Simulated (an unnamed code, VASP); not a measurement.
# CoO: VASP beside the unnamed code

Contents of INCAR:

```
  PREC = Accurate
  ENCUT = 700
  EDIFF = 1E-6
  ISMEAR = 0
  SIGMA = 0.15
  LREAL = False
  LASPH = True
  NELM = 200
  ALGO = Normal
  ISIF = 2
  LWAVE = False
  LCHARG = True
  ISPIN = 2
  MAGMOM = 2.79 0.28
  LORBIT = 11
  LMAXMIX = 4
  LDAU = True
  LDAUTYPE = 2
  LDAUL = 2 -1
  LDAUU = 3.32 0
  LDAUJ = 0 0
  LDAUPRINT = 1
  GGA = PE
  LELF = True
  LVHAR = True
  NBANDS = 22
  GGA_COMPAT = False
```

KPOINTS

```
regular mesh
0
Gamma
  18 18 18
```

POSCAR

```
CoO
1.0
    0.0000000000      2.1356054008      2.1356054008
    2.1356054008      0.0000000000      2.1356054008
    2.1356054008      2.1356054008      0.0000000000
Co O
1 1
Direct
    0.0000000000      0.0000000000      0.0000000000
    0.5000000000      0.5000000000      0.5000000000
```

Input for the unnamed code:

```yaml
crystal:
  lattice:
    - [0.0, 2.1356054008, 2.1356054008]
    - [2.1356054008, 0.0, 2.1356054008]
    - [2.1356054008, 2.1356054008, 0.0]
  atoms:
    - { symbol: Co, position: [0.0, 0.0, 0.0], spin: 2.79 }
    - { symbol: O, position: [0.5, 0.5, 0.5], spin: 0.28 }
basis:
  ecutwfc: 520.0
kpoints:
  mp_grid: { grid: [18, 18, 18] }
hamiltonian:
  xc: pbe
  hubbard: { sites: [{ species: Co, l: d, u_eff: 3.32 }] }
scf:
  occupations: { method: gaussian, width: 0.15 }
output:
  forces: true
  stress: true
  eigenvalues: true
  populations: true
magnetization:
  spin_polarized: true
```

Alike in both runs: task single point; functional PBE; k mesh 18 × 18 × 18; occupations gaussian, width 0.15 eV; collinear spin; Hubbard terms Co d U = 3.32 eV.

|  | VASP | unnamed code |
| --- | --- | --- |
| version | VASP 6.6.1 | unnamed code |
| potentials or method | VASP PAW PBE potentials, release 64 (Co_sv, O) | scalar-relativistic, plane waves, PAW |
| plane-wave cutoff (eV) | 700 | 520 |
| valence electrons in the cell | 23 | 23 |

|  | VASP | unnamed code | unnamed code less VASP |
| --- | --- | --- | --- |
| pressure (GPa) | -1.9 | 7.0 | +8.88 |
| net moment per atom (μB) | 1.50 | 1.50 | 0.000 |
| size of the moment on the site where the two differ most (μB) | 2.69 | 2.60 | -0.086 |

Site moments also hang on the region over which each program counts them. The programs project onto different local orbitals, so the same U acts differently, and such runs can settle in different states. The unnamed code's warnings: look outside group, minimisation memory short, reached outside group.

Run times:

|  | VASP | unnamed code |
| --- | --- | --- |
| wall time | not given | 248 s |
| run on | 1 core | 1 thread |
| processor | Intel Xeon Platinum 8259CL (Skylake/Cascade Lake) | Intel Xeon Platinum 8488C (Sapphire Rapids) |
| launch command | `mpirun -np 1 vasp_std > vasp.out` | `dft run input.yaml --threads 1 --pin off --max-ram 2048MiB --backend cpu --events-out ev --progress --plain --runs-dir out` |

Each run was timed once on a host shared with other jobs, which can slow it. A time includes anything else that the run computed. The unnamed code was a development build.
